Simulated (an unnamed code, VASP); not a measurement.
# Two plane-wave programs on BaLi7F9

```
Ba F Li
1.0
     5.60296    0.02784   -0.03746
     0.02784    5.75350   -0.07181
    -0.03746   -0.07181    5.54023
Ba F Li
1 9 7
Direct
  0.77504 0.92590 0.80413
  0.63651 0.67907 0.43887
  0.94785 0.43227 0.63024
  0.18690 0.64064 0.20472
  0.71896 0.54219 0.01003
  0.34127 0.74694 0.74184
  0.38233 0.17520 0.33351
  0.43219 0.28753 0.77566
  0.02836 0.25631 0.05418
  0.96660 0.95115 0.41923
  0.06550 0.24357 0.37329
  0.90129 0.58975 0.29278
  0.64060 0.47811 0.64552
  0.49062 0.41337 0.15326
  0.22313 0.49532 0.88572
  0.26125 0.03887 0.01669
  0.33923 0.78015 0.43201
```

Alike in both runs: task single point; functional PBE; k mesh 4 × 4 × 4; occupations fermi-dirac, width 0.1181 eV; no spin polarisation.

|  | VASP | unnamed code |
| --- | --- | --- |
| version | VASP 6.6.1 | unnamed code |
| potentials or method | VASP PAW PBE potentials, release 64 (Ba_sv, F, Li_sv) | scalar-relativistic, plane waves, PAW |
| plane-wave cutoff (eV) | 520 | 420 |
| valence electrons in the cell | 94 | 94 |

```tsv
	VASP	unnamed code	unnamed code less VASP
gap on the k mesh at the Fermi level (eV)	6.35	6.37	+0.022
least direct gap on the mesh (eV)	6.39	6.41	+0.020
rms of the force components (eV/Å)	0.764	0.744	-0.0198
```

Atom by atom the forces differ by 0.059 eV/Å (rms over components).

Spin-orbit coupling is off throughout. Noted on VASP's run: the cutoff is under 1.25 times that of the potentials, so the pressure is a little rough.

Cost of the runs:

- unnamed code: 33 s of wall time on 2 threads of an Arm Neoverse V1, started by `dft run input.yaml --threads 2 --pin off --max-ram 5120MiB --backend cpu --events-out ev --progress --plain --runs-dir out`.

Each time is that of a single run on a shared host, so it is rough. A time includes anything else that the run computed. The unnamed code was a development build. These times show the scale of the cost.
